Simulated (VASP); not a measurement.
Wanted: the native input for a VASP 6.6.1 run.

| Quantity | Value |
| --- | --- |
| Task | electric field gradients |
| Functional | PBE |
| Potentials or basis | VASP PAW PBE potentials, release 64 (Pt) |
| Cutoff | 400 eV |
| k mesh | 12 × 12 × 12 |
| Occupations | fermi-dirac, width 0.08 eV |
| Spin | no spin polarisation |
| Dipole correction | no |
| Further INCAR settings | ALGO = Normal; EDIFF = 1e-08; NBANDS = 11 |

The structure of Pt lies in POSCAR:

```
Pt
1.0
    2.6510982664      0.0000000000      0.0000000000
    0.0000000000      2.6510982664      0.0000000000
    0.0000000000      0.0000000000      2.6248497688
Pt
1
Direct
    0.0000000000      0.0000000000      0.0000000000
```

This isn't the form of Pt at room conditions, which is fcc.

This cell differs from its parent crystal: x and y stretched by +1 %, z held.

These files were run (other wordings do the same):

INCAR

```
SYSTEM = Pt
  ALGO = Normal
  EDIFF = 1E-8
  ENCUT = 400
  GGA = PE
  GGA_COMPAT = .FALSE.
  ISIF = 2
  ISMEAR = -1
  LASPH = .TRUE.
  LCHARG = .FALSE.
  LEFG = .TRUE.
  LREAL = .FALSE.
  LWAVE = .FALSE.
  NBANDS = 11
  NELM = 120
  PREC = Accurate
  SIGMA = 0.08
```

KPOINTS

```
k-points
0
G
  12 12 12
  0 0 0
```

Potentials or basis: VASP PAW PBE potentials, release 64 (Pt).

Command:

```bash
$ cat potpaw_PBE.64/Pt/POTCAR > POTCAR
$ mpirun -np 1 vasp_std > vasp.out
```

Results of the run:

The pressure is -3.9 GPa. The band gap on the k mesh is zero (bands 5 and 6 overlap by 2.95 eV). The largest electric field gradient by atom is Pt -7.3 V/Å².

Caveat: the cell differs from its parent crystal (x and y stretched by +1 %, z held); the cell stands under tension; without QUAD_EFG the Cq values of the log hold for a quadrupole moment of 1 mb, not for the nuclei; spin-orbit coupling is left out, which moves the levels of the heavy elements.

Wall time 32 s on 1 thread of Intel Xeon 8481C, on a shared host, peak memory 0.14 GiB.
